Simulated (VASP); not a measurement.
# ScCoF6 (P1) in VASP: single point with PBE

Aim: the single point of ScCoF6 with PBE.

All numbers are computed with VASP 6.6.1; they aren't measurements. Logs are shortened: lines on timing, memory, paths and dates and some standing lists are left out, and cuts for length are marked.

### 1 The cell of the first run

The typed cell holds 8 atoms: a = 5.459 Å, b = 5.461 Å, c = 5.623 Å, α = 61.12°, β = 119.02°, γ = 120.04°.

### 2 Single point, PBE

Contents of INCAR:

```
ALGO     = Normal         # electronic algorithm
EDIFF    = 1E-6           # SCF threshold, eV
ENCUT    = 600            # plane-wave cutoff, eV
GGA      = PE             # functional
GGA_COMPAT= False        
ISIF     = 2              # what is computed and relaxed
ISMEAR   = -1             # smearing method
LASPH    = True           # aspherical terms in the spheres
LCHARG   = True           # write CHGCAR
LELF     = True           # ELF
LREAL    = False          # projectors in reciprocal space
LVHAR    = True         
LWAVE    = False          # write WAVECAR
NBANDS   = 41             # bands
NELM     = 120            # most SCF steps
PREC     = Accurate       # precision mode
SIGMA    = 0.1            # smearing width, eV
```

Contents of KPOINTS:

```
Automatic mesh
0
Gamma
  4 4 4
  0.5 0.5 0
```

Contents of POSCAR:

```
ScCoF6
1.0
    5.4593920000     -0.0022250000      0.0016360000
   -2.7316230000      4.7281720000     -0.0090090000
   -2.7289440000      1.5687350000      4.6598440000
Co Sc F
1 1 6
Direct
    0.9495900000      0.0000840000      0.0128280000
    0.4922880000      0.5232080000      0.4793780000
    0.2139400000      0.2986850000      0.2339480000
    0.7355340000      0.6656130000      0.2231440000
    0.3497910000      0.8555490000      0.2110340000
    0.8515840000      0.7242520000      0.7766410000
    0.2522870000      0.3116560000      0.7853390000
    0.5793840000      0.1344770000      0.7136940000
```

Potentials or basis: VASP PAW PBE potentials, release 64 (Co, Sc_sv, F).

Run with:

```console
cat potpaw_PBE.64/Co/POTCAR potpaw_PBE.64/Sc_sv/POTCAR potpaw_PBE.64/F/POTCAR > POTCAR
mpirun -np 1 vasp_std > vasp.out
```

OUTCAR:

```text
EDIFF = 1E-6
   ENCUT = 600
   GGA = PE
   ISIF = 2
   ISMEAR = -1
   LASPH = True
   LREAL = False
   NELM = 120
   PREC = Accurate

 ion  position               nearest neighbor table
   1  0.950  0.000  0.013-   4 1.79   3 2.04   7 2.10   8 2.11   6 2.18   5 2.27
   2  0.492  0.523  0.479-   3 1.86   5 1.95   8 2.04   4 2.05   6 2.07   7 2.18
   3  0.214  0.299  0.234-   2 1.86   1 2.04
   4  0.736  0.666  0.223-   1 1.79   2 2.05
   5  0.350  0.856  0.211-   2 1.95   1 2.27
   6  0.852  0.724  0.777-   2 2.07   1 2.18
   7  0.252  0.312  0.785-   1 2.10   2 2.18
   8  0.579  0.134  0.714-   2 2.04   1 2.11

  LATTYP: Found a triclinic cell.
 ALAT       =     5.4593926985
 B/A-ratio  =     0.9995030548
 C/A-ratio  =     1.0300345238
 COS(alpha) =     0.0021029050
 COS(beta)  =     0.4851521437
 COS(gamma) =     0.4995419414

  Lattice vectors:

 A1 = (  -5.4593920000,   0.0022250000,  -0.0016360000)
 A2 = (  -2.7277690000,  -4.7259470000,   0.0073730000)
 A3 = (  -2.7289440000,   1.5687350000,   4.6598440000)

Analysis of symmetry for initial positions (statically):
=====================================================================
 Subroutine PRICEL returns:
 Original cell was already a primitive cell.

 Routine SETGRP: Setting up the symmetry group for a
 triclinic supercell.

 Subroutine GETGRP returns: Found  1 space group operations
 (whereof  1 operations were pure point group operations)
 out of a pool of  2 trial point group operations.

The static configuration has the point symmetry C_1 .

Analysis of symmetry for dynamics (positions and initial velocities):
=====================================================================
 Subroutine PRICEL returns:
 Original cell was already a primitive cell.

 Routine SETGRP: Setting up the symmetry group for a
 triclinic supercell.

 Subroutine GETGRP returns: Found  1 space group operations
 (whereof  1 operations were pure point group operations)
 out of a pool of  2 trial point group operations.

The dynamic configuration has the point symmetry C_1 .

 Subroutine INISYM returns: Found  1 space group operations
 (whereof  1 operations are pure point group operations),
 and found     1 'primitive' translations

[... 106 lines left out ...]
   EDIFF  = 0.1E-05   stopping-criterion for ELM
   LREAL  =      F    real-space projection
   EDIFFG = 0.1E-04   stopping-criterion for IOM
   NSW    =      0    number of steps for IOM
   IBRION =     -1    ionic relax: 0-MD 1-quasi-New 2-CG
   NFREE  =      0    steps in history (QN), initial steepest desc. (CG)
   ISIF   =      2    stress and relaxation
   ISYM   =      2    0-nonsym 1-usesym 2-fastsym
   POTIM  = 0.5000    time-step for ionic-motion
   TEBEG  =    0.0;   TEEND  =   0.0 temperature during run
   PSTRESS=    0.0 pullay stress
   NELECT =      62.0000    total number of electrons
   NUPDOWN=      -1.0000    fix difference up-down
   EMIN   =  10.00;   EMAX   =-10.00  energy-range for DOS
   EFERMI =   0.00;   METHOD = LEGACY
   ISMEAR =    -1;   SIGMA  =   0.10  broadening in eV -4-tet -1-fermi 0-gaus
   EFERMI_NEDOS =   21; number of points for ismear=-14 and -15
   IALGO  =     38    algorithm
   IMIX   =      4    mixing-type and parameters
     AMIX     =   0.40;   BMIX     =  1.00
     AMIX_MAG =   1.60;   BMIX_MAG =  1.00
  volume/ion in A,a.u.               =      15.04       101.52
  Fermi-wavevector in a.u.,A,eV,Ry     =   1.312381  2.480041 23.433929  1.722345
  Thomas-Fermi vector in A             =   2.442778
   LORBIT       =      0    0 simple, 1 ext, 2 COOP (PROOUT), +10 PAW based schemes
   GGA     = PE    functional components
   LHFCALC =     F    Hartree Fock is set to
   AEXX    =    0.0000 exact exchange contribution
   IVDW    =     0    specifies the selected vdW correction
   LEPSILON=     F    determine dielectric tensor
   LRPA    =     F    only Hartree local field effects (RPA)
 non-spin polarized calculation
  energy-cutoff  :      600.00
  volume of cell :      120.35
 maximum number of plane-waves:      4034
 NGX is ok and might be reduce to    48
   NGX = 21   NGY = 21   NGZ = 23

 number of electron      62.0000008 magnetization

 Free energy of the ion-electron system (eV)
  ---------------------------------------------------
  ext. energy  EPLUGINS =         0.00000000
  ---------------------------------------------------
  free energy    TOTEN  =       -44.04988816 eV

  energy without entropy =      -43.89458672  energy(sigma->0) =      -43.97223744

 E-fermi :  -1.7671     XC(G=0):  -8.6150

 val. band max:       -1.9743518794   @ k =  -0.3750   0.3750  -0.0000
 cond. band min:      -1.6024558663   @ k =  -0.3750   0.1250   0.2500
 fundamental gap:      0.3718960131
 Fermi energy:        -1.7671111438

 k-point     1 :       0.1250    0.1250   -0.0000
  band No.  band energies     occupation
      1     -49.2533      2.00000
      2     -28.3760      2.00000
      3     -28.1278      2.00000
      4     -28.0617      2.00000
      5     -23.9386      2.00000
      6     -23.2196      2.00000
[... 1045 lines left out ...]
     40       8.1740      0.00000
     41       9.2821      0.00000

 [... further k-points ...]

------------------------ aborting loop because EDIFF is reached ----------------------------------------

  FORCE on cell =-STRESS in cart. coord.  units (eV):
  Direction    XX          YY          ZZ          XY          YZ          ZX
  --------------------------------------------------------------------------------------
  -------------------------------------------------------------------------------------
  Total       -6.1789534     -2.2451866     -2.4895500     -0.2344920      0.1245072     -0.1264052
  in kB      -82.2601712    -29.8900834    -33.1432840     -3.1217828      1.6575595     -1.6828282
  external PRESSURE =     -48.4311795 kB  Pullay stress =       0.0000000 kB

 VOLUME and BASIS-vectors are now :
 -----------------------------------------------------------------------------
  energy-cutoff  :      600.00
  volume of cell :      120.35
      direct lattice vectors                 reciprocal lattice vectors
     5.459392000 -0.002225000  0.001636000     0.183192312  0.105972761  0.071607200
    -2.731623000  4.728172000 -0.009009000     0.000107477  0.211424823 -0.071113157
    -2.728944000  1.568735000  4.659844000    -0.000064108  0.000371548  0.214436834

 POSITION                                       TOTAL-FORCE (eV/Angst)
 -----------------------------------------------------------------------------------
      5.14895      0.01841      0.06133         3.346447      0.647609     -2.459515
     -0.04981      3.22474      2.22992        -0.726485      1.274244      2.297632
     -0.28634      1.77876      1.08782        -1.197379     -3.235441     -1.873696
      1.58842      3.49555      1.03502         0.339166      0.527026      0.155705
     -1.00329      4.37546      0.97625        -1.557381      0.461209     -0.016399
      0.55134      4.64084      3.61389        -0.932788      0.982090      0.312123
     -1.61714      2.70499      3.65716        -1.283462     -0.410744     -0.142412
      0.84811      1.75414      3.32544         2.011882     -0.245994      1.726561
 -----------------------------------------------------------------------------------
    total drift:                               -0.000003      0.000567      0.001195

  FREE ENERGIE OF THE ION-ELECTRON SYSTEM (eV)
  ---------------------------------------------------
  free  energy   TOTEN  =       -44.0498881612 eV

  energy  without entropy=      -43.8945867181  energy(sigma->0) =      -43.97223744
```

OSZICAR:

```text
N       E                     dE             d eps       ncg     rms          rms(c)
DAV:   1     0.988980339514E+03    0.98898E+03   -0.31886E+04  2624   0.176E+03
[... 12 lines left out ...]
DAV:  14    -0.440498733491E+02   -0.29083E-03   -0.31877E-03  2739   0.346E-01    0.154E-01
DAV:  15    -0.440499498388E+02   -0.76490E-04   -0.37724E-04  3266   0.165E-01    0.112E-01
DAV:  16    -0.440499077294E+02    0.42109E-04   -0.69124E-04  3962   0.297E-01    0.497E-02
DAV:  17    -0.440498946773E+02    0.13052E-04   -0.82153E-05  2811   0.894E-02    0.247E-02
DAV:  18    -0.440498892912E+02    0.53861E-05   -0.39997E-05  3566   0.508E-02    0.105E-02
DAV:  19    -0.440498881122E+02    0.11791E-05   -0.56082E-06  2756   0.308E-02    0.386E-03
DAV:  20    -0.440498881612E+02   -0.49044E-07   -0.77522E-07  1436   0.790E-03
   1 F= -.44049888E+02 E0= -.43972237E+02  d E =-.155301E+00
```

Run time: 5.8 min. Hardware: 1 thread of Intel Xeon 8481C, shared host; peak memory 0.43 GiB.

What came out:

| Property | Result |
| --- | --- |
| Free energy | -44.0499 eV |
| Pressure | -4.8 GPa |
| Largest force | 4.203 eV/Å |
| Band gap on the k mesh | 0.37 eV (least direct gap 0.40 eV) |

Forces on the atoms (eV/Å):
```
Co   3.346  0.648 -2.460
Sc  -0.726  1.274  2.298
F   -1.197 -3.235 -1.874
F    0.339  0.527  0.156
F   -1.557  0.461 -0.016
F   -0.933  0.982  0.312
F   -1.283 -0.411 -0.142
F    2.012 -0.246  1.727
```

Stress tensor (GPa, compression positive):
```
-8.23 -0.31 -0.17
-0.31 -2.99  0.17
-0.17  0.17 -3.31
```

Caveat: the stress differs along the axes, from -8 to -3 GPa; a shifted mesh leaves out Γ, where band edges can lie; the run has no spin polarisation; forces of over 1 eV/Å act on the atoms, so gaps and moduli don't describe the material at rest.
